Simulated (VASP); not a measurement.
Set up this calculation in VASP 6.6.1, as the native input.

| Quantity | Value |
| --- | --- |
| Task | single point |
| Functional | LDA |
| Potentials or basis | VASP PAW LDA potentials, release 64 (Te, Mo_sv) |
| Cutoff | 400 eV |
| k mesh | 12 × 12 × 1 |
| Occupations | gaussian, width 0.04 eV |
| Spin | no spin polarisation |
| Dipole correction | yes |
| Further INCAR settings | ALGO = Normal; EDIFF = 1e-06; NBANDS = 20; NELMDL = -8 |

The structure of Te2Mo (l.a) lies in POSCAR:

```
Te2Mo
1.0
    3.4312747211      0.0000000000      0.0000000000
   -1.7156373605      2.9715710758      0.0000000000
    0.0000000000      0.0000000000     24.9600000000
Te Mo
2 1
Direct
    0.6666666667      0.3333333333      0.2987323321
    0.6666666667      0.3333333333      0.4439766595
    0.3333333333      0.6666666667      0.3712018101
```

The input as run:

INCAR

```
SYSTEM = Te2Mo
  ALGO = Normal
  DIPOL = 0.5 0.5 0.371
  EDIFF = 1E-6
  ENCUT = 400
  GGA_COMPAT = .FALSE.
  IDIPOL = 3
  ISIF = 2
  ISMEAR = 0
  LASPH = .TRUE.
  LCHARG = .FALSE.
  LDIPOL = .TRUE.
  LREAL = .FALSE.
  LWAVE = .FALSE.
  NBANDS = 20
  NELM = 120
  NELMDL = -8
  PREC = Accurate
  SIGMA = 0.04
```

KPOINTS

```
k-points
0
G
  12 12 1
  0 0 0
```

Potentials or basis: VASP PAW LDA potentials, release 64 (Te, Mo_sv).

Command:

```sh
$ cat potpaw_LDA.64/Te/POTCAR potpaw_LDA.64/Mo_sv/POTCAR > POTCAR
$ mpirun -np 1 vasp_std > vasp.out
```

It gave:

| Quantity | Value |
| --- | --- |
| Largest force | 0.088 eV/Å |
| Band gap on the k mesh | 1.27 eV, indirect (least direct gap 1.34 eV) |

Caveat: spin-orbit coupling is left out, which moves the levels of the heavy elements.

It took 88 s on 1 thread of Intel(R) Xeon(R) Platinum 8375C CPU @ 2.90GHz (Ice Lake) (shared host), peak memory 0.27 GiB.
